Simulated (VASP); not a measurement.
ZnO: single point with LDA

The system is ZnO.

```xyz
4
Lattice="3.1871 -0.0080 -0.0080 -1.6005 2.7641 -0.0029 -0.0129 -0.0129 5.1524" Properties=species:S:1:pos:R:3 pbc="T T T"
Zn   -0.0086    1.8352    2.5730
Zn    1.5919    0.9176   -0.0048
O     1.5812    0.9096    1.9450
O    -0.0138    1.8273    4.5230
```

This cell differs from its parent crystal: equal xy, yz and zx engineering shears of -0.5 %.

```json
{
  "Program": "VASP 6.6.1",
  "Task": "single point",
  "Functional": "LDA",
  "Potentials or basis": "VASP PAW LDA potentials, release 64 (Zn, O)",
  "Cutoff": "600 eV",
  "k mesh": "8 × 8 × 4",
  "Occupations": "gaussian, width 0.01 eV",
  "Spin": "no spin polarisation"
}
```

| Quantity | Value |
| --- | --- |
| Pressure | 0.9 GPa |
| Largest force | 0.004 eV/Å |
| Band gap on the k mesh | 0.80 eV |

Forces in eV/Å, atoms in the order of the input:
```
Zn   0.003  0.001  0.002
Zn  -0.001  0.001  0.001
O   -0.001 -0.001 -0.001
O    0.000 -0.001 -0.002
```

Stress tensor (GPa, compression positive):
```
0.90 0.20 0.19
0.20 0.90 0.19
0.19 0.19 0.90
```

Levels at points of the mesh, in eV from the valence-band top:
```
           k point  band 15  band 16  band 17  band 18  band 19  band 20  band 21  band 22
(0.00, 0.00, 0.00)    -0.86    -0.11    -0.01     0.00     0.80     5.29     8.19    12.92
(0.50, 0.00, 0.00)    -3.03    -2.48    -1.40    -0.92     5.87     6.76     7.43     8.70
(0.00, 0.50, 0.00)    -3.03    -2.46    -1.41    -0.91     5.88     6.77     7.44     8.71
(0.50, 0.50, 0.00)    -3.04    -2.44    -1.42    -0.90     5.90     6.77     7.45     8.72
(0.00, 0.00, 0.50)    -0.45    -0.44    -0.43    -0.42     3.49     3.49    10.05    10.05
(0.50, 0.00, 0.50)    -1.65    -1.65    -1.51    -1.49     5.62     5.64     8.54     8.62
(0.00, 0.50, 0.50)    -1.64    -1.64    -1.51    -1.49     5.63     5.64     8.54     8.60
(0.50, 0.50, 0.50)    -1.62    -1.62    -1.51    -1.50     5.63     5.64     8.55     8.58
```

Run time: 2.5 min on 1 thread of Intel Xeon 8481C (shared host), peak memory 0.27 GiB.

Caveat: the cell differs from its parent crystal (equal xy, yz and zx engineering shears of -0.5 %).
